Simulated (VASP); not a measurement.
Wanted: the native input for a VASP 6.6.1 run.

```
Task                   : single point
Functional             : PBE
Potentials or basis    : VASP PAW PBE potentials, release 64 (Rb_sv, Pt)
Cutoff                 : 520 eV
k mesh                 : 3 × 3 × 1
Occupations            : gaussian, width 0.1 eV
Spin                   : no spin polarisation
Dipole correction      : no
Further INCAR settings : ALGO = Normal; EDIFF = 1e-06; NBANDS = 37
```

The structure of Rb2Pt lies in POSCAR:

```
Rb2Pt
1.0
    5.3828530296     -0.0037992074     -0.0197488911
   -2.6941783730      4.6691702705      0.5330357499
   -0.0520240483      1.4286721028     11.3343797059
Rb Pt
4 2
Direct
    0.8080476335      0.6112357893      0.3524529019
    0.5877732153      0.1883492270      0.9176807893
    0.1919580989      0.3887434570      0.1475979011
    0.4122449200      0.8116244973      0.5822704228
   -0.1115938041     -0.2136468262      0.0326757580
    0.1115699364      0.2136938555      0.4673222268
```

These files were run (other wordings do the same):

INCAR

```
PREC     = Accurate       # precision mode
ENCUT    = 520            # plane-wave cutoff, eV
EDIFF    = 1E-6           # SCF threshold, eV
ISMEAR   = 0              # smearing method
SIGMA    = 0.1            # smearing width, eV
LREAL    = F              # projectors in reciprocal space
LASPH    = T              # aspherical terms in the spheres
NELM     = 60             # most SCF steps
ALGO     = Normal         # electronic algorithm
ISIF     = 2              # what is computed and relaxed
LWAVE    = F              # write WAVECAR
LCHARG   = F              # write CHGCAR
GGA      = PE             # functional
NBANDS   = 37             # bands
```

KPOINTS

```
Automatic mesh
0
Gamma
  3 3 1
```

Potentials or basis: VASP PAW PBE potentials, release 64 (Rb_sv, Pt).

The run is started by

```bash
$ cat potpaw_PBE.64/Rb_sv/POTCAR potpaw_PBE.64/Pt/POTCAR > POTCAR
$ mpirun -np 1 vasp_std > vasp.out
```

It gave:

```
Pressure               : 0.0 GPa
Largest force          : 0.009 eV/Å
Band gap on the k mesh : 0.96 eV
```

Caveat: the k points lie up to 0.57 Å⁻¹ apart; spin-orbit coupling is left out, which moves the levels of the heavy elements.

It took 2.2 min on 1 thread of Intel Xeon 8259CL, with other jobs on the host, peak memory 0.37 GiB.
